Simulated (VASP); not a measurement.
Input of a VASP 6.6.1 run:

POSCAR

```
ZnSnP2
1.0
   -2.7966696052      2.7966696052      5.6063576358
    2.7966696052     -2.7966696052      5.6063576358
    2.7966696052      2.7966696052     -5.6063576358
Zn Sn P
2 2 4
Direct
    0.7500000000      0.2500000000      0.5000000000
    0.0000000000      0.0000000000      0.0000000000
    0.2500000000      0.7500000000      0.5000000000
    0.5000000000      0.5000000000      0.0000000000
    0.3750000000      0.3532624373      0.4782624373
    0.6467375627      0.1250000000      0.0217375627
    0.1032624373      0.6250000000      0.9782624373
    0.8750000000      0.8967375627      0.5217375627
```

Contents of INCAR.step1:

```
SYSTEM = ZnSnP2
PREC     = Accurate       ! precision mode
ENCUT    = 550            ! plane-wave cutoff, eV
ISMEAR   = 0              ! smearing method
SIGMA    = 0.01           ! smearing width, eV
LREAL    = .False.        ! projectors in reciprocal space
LASPH    = .True.         ! aspherical terms in the spheres
NELM     = 120            ! most SCF steps
NBANDS   = 46             ! bands
GGA      = PE             ! functional
ALGO     = Normal         ! electronic algorithm
EDIFF    = 1E-5           ! SCF threshold, eV
LWAVE    = .True.         ! write WAVECAR
LCHARG   = .False.        ! write CHGCAR
GGA_COMPAT= .False.
```

File INCAR.step2:

```
SYSTEM = ZnSnP2
PREC     = Accurate       ! precision mode
ENCUT    = 550            ! plane-wave cutoff, eV
EDIFF    = 1E-6           ! SCF threshold, eV
ISMEAR   = 0              ! smearing method
SIGMA    = 0.01           ! smearing width, eV
LREAL    = .False.        ! projectors in reciprocal space
LASPH    = .True.         ! aspherical terms in the spheres
NELM     = 120            ! most SCF steps
ALGO     = Normal         ! electronic algorithm
ISIF     = 2              ! what is computed and relaxed
LWAVE    = .False.        ! write WAVECAR
LCHARG   = .False.        ! write CHGCAR
METAGGA  = R2SCAN         ! meta-GGA
LMIXTAU  = .True.       
NBANDS   = 46             ! bands
ISTART   = 1            
GGA_COMPAT= .False.
```

The input KPOINTS:

```
regular mesh
0
Gamma
  6 6 6
  0 0 0
```

Potentials or basis: VASP PAW PBE potentials, release 64 (Zn, Sn_d, P).

The run is started by

```bash
$ cat potpaw_PBE.64/Zn/POTCAR potpaw_PBE.64/Sn_d/POTCAR potpaw_PBE.64/P/POTCAR > POTCAR
$ cp INCAR.step1 INCAR
$ mpirun -np 1 vasp_std > vasp.out
$ cp INCAR.step2 INCAR
$ mpirun -np 1 vasp_std > vasp.out
```

(1) Predict the band gap on the k mesh.

(2) Estimate the largest force.

(3) Predict the pressure.

Results:

(1) 1.43 eV.

(2) 0.059 eV/Å.

(3) 2.4 GPa.

Caveat: the PAW data sets were made with another functional, which shifts forces and pressure a little; spin-orbit coupling is left out, which moves the levels of the heavy elements.

Timing: a run of the r2SCAN single point behind this (8 atoms in its input) took 12 min (wall time) on one MPI rank of Intel Xeon 6975P-C (Granite Rapids). The host was shared, so the time is rough.
